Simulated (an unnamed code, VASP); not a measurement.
## In: VASP beside the unnamed code

INCAR

```
PREC     = Accurate       # precision mode
ENCUT    = 520            # plane-wave cutoff, eV
EDIFF    = 1E-6           # SCF threshold, eV
ISMEAR   = -1             # smearing method
SIGMA    = 0.1            # smearing width, eV
LREAL    = F              # projectors in reciprocal space
LASPH    = T              # aspherical terms in the spheres
NELM     = 60             # most SCF steps
ALGO     = Normal         # electronic algorithm
ISIF     = 2              # what is computed and relaxed
LWAVE    = F              # write WAVECAR
LCHARG   = F              # write CHGCAR
GGA      = RP             # functional
NBANDS   = 34             # bands
```

KPOINTS

```
Automatic mesh
0
Gamma
  12 12 4
```

The input POSCAR:

```
In
1.0
    3.4475307014      0.0000000000      0.0000000000
   -1.7237653507      2.9856491677      0.0000000000
    0.0000000000      0.0000000000     11.1976184805
In
4
Direct
    1.0000000000      1.0000000000      1.0000000000
    1.0000000000      1.0000000000      0.5000000000
    0.3333333333      0.6666666667      0.2500000000
    0.6666666667      0.3333333333      0.7500000000
```

Input for the unnamed code:

```yaml
crystal:
  lattice:
    - [3.4475307014, 0.0, 0.0]
    - [-1.7237653507, 2.9856491677, 0.0]
    - [0.0, 0.0, 11.1976184805]
  atoms:
    - { symbol: In, position: [1.0, 1.0, 1.0] }
    - { symbol: In, position: [1.0, 1.0, 0.5] }
    - { symbol: In, position: [0.3333333333, 0.6666666667, 0.25] }
    - { symbol: In, position: [0.6666666667, 0.3333333333, 0.75] }
hamiltonian:
  xc: rpbe
  pseudopotentials:
    kind: paw
    paw:
      In: "pseudopotentials/In.paw"
basis:
  ecutwfc: 420
  fft_grid_basis: typed
kpoints:
  mp_grid: { grid: [12, 12, 4], shift: [0, 0, 0] }
magnetization:
  spin_polarized: false
scf:
  occupations: { method: fermi_dirac, width: 0.1 }
  lower_state_search: "off"
output:
  stress: true
```

Alike in both runs: task single point; functional RPBE; k mesh 12 × 12 × 4; occupations fermi-dirac, width 0.1 eV; no spin polarisation.

```csv
,VASP,unnamed code
version,VASP 6.6.1,unnamed code
potentials or method,"VASP PAW PBE potentials, release 64 (In_d)","plane waves (420 eV) with PAW, scalar-relativistic"
plane-wave cutoff (eV),520,420
valence electrons in the cell,52,52
```

```tsv
	VASP	unnamed code	unnamed code less VASP
pressure (GPa)	0.0	0.0	+0.02
```

VASP's potentials were made for PBE, not for RPBE.

Time and hardware:

|  | VASP | unnamed code |
| --- | --- | --- |
| wall time | not given | 5.8 s |
| run on | 1 core | 2 threads |
| processor | Intel Xeon 6975P-C (Granite Rapids) | Arm Neoverse V1 |
| launch command | `mpirun -np 1 vasp_std > vasp.out` | not recorded |

Each run was timed once on a shared host, so it is rough. A run may also have computed things that aren't shown. The unnamed code was a development build.
